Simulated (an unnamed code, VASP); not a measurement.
**Sn: VASP beside the unnamed code**

Contents of INCAR:

```
ALGO = Normal
EDIFF = 1E-6
ENCUT = 520
GGA = PE
ISIF = 2
ISMEAR = 0
LASPH = T
LCHARG = F
LREAL = F
LWAVE = F
NBANDS = 36
NELM = 80
PREC = Accurate
SIGMA = 0.1
```

Contents of KPOINTS:

```
k-points
0
Gamma
  6 6 4
```

POSCAR

```
Sn
1.0
    4.6562556551      0.0000000000      0.0000000000
   -2.3281278275      4.0324356838      0.0000000000
    0.0000000000      0.0000000000      7.6828218308
Sn
4
Direct
    0.3333333333      0.6666666667      0.4375000000
    0.6666666667      0.3333333333      0.9375000000
    0.6666666667      0.3333333333      0.5625000000
    0.3333333333      0.6666666667      0.0625000000
```

Input for the unnamed code:

```yaml
crystal:
  lattice:
    - [4.6562556551, 0.0, 0.0]
    - [-2.3281278275, 4.0324356838, 0.0]
    - [0.0, 0.0, 7.6828218308]
  atoms:
    - { symbol: Sn, position: [0.3333333333, 0.6666666667, 0.4375] }
    - { symbol: Sn, position: [0.6666666667, 0.3333333333, 0.9375] }
    - { symbol: Sn, position: [0.6666666667, 0.3333333333, 0.5625] }
    - { symbol: Sn, position: [0.3333333333, 0.6666666667, 0.0625] }
basis:
  ecutwfc: 420
kpoints:
  mp_grid: { grid: [6, 6, 4] }
hamiltonian:
  xc: pbe
scf:
  occupations: { method: gaussian, width: 0.1 }
  lower_state_search: "off"
output:
  forces: true
  stress: true
  eigenvalues: true
```

Alike in both runs: task single point; functional PBE; k mesh 6 × 6 × 4; occupations gaussian, width 0.1 eV; no spin polarisation.

|  | VASP | unnamed code |
| --- | --- | --- |
| version | VASP 6.6.1 | unnamed code |
| potentials or method | VASP PAW PBE potentials, release 64 (Sn_d) | scalar-relativistic, plane waves, PAW |
| plane-wave cutoff (eV) | 520 | 420 |
| valence electrons in the cell | 56 | 56 |

|  | VASP | unnamed code | unnamed code less VASP |
| --- | --- | --- | --- |
| gap on the k mesh at the Fermi level (eV) | none | none | - |
| pressure (GPa) | 0.8 | 0.8 | +0.05 |
| traceless stress, the component that is largest in VASP (GPa) | -0.55 | -0.55 | -0.002 |
| rms of the force components (eV/Å) | 0.014 | 0.014 | +0.0004 |

Atom by atom the forces differ by 0.000 eV/Å (rms over components). A gap of «none» marks a metal or a gap that the smearing closes.
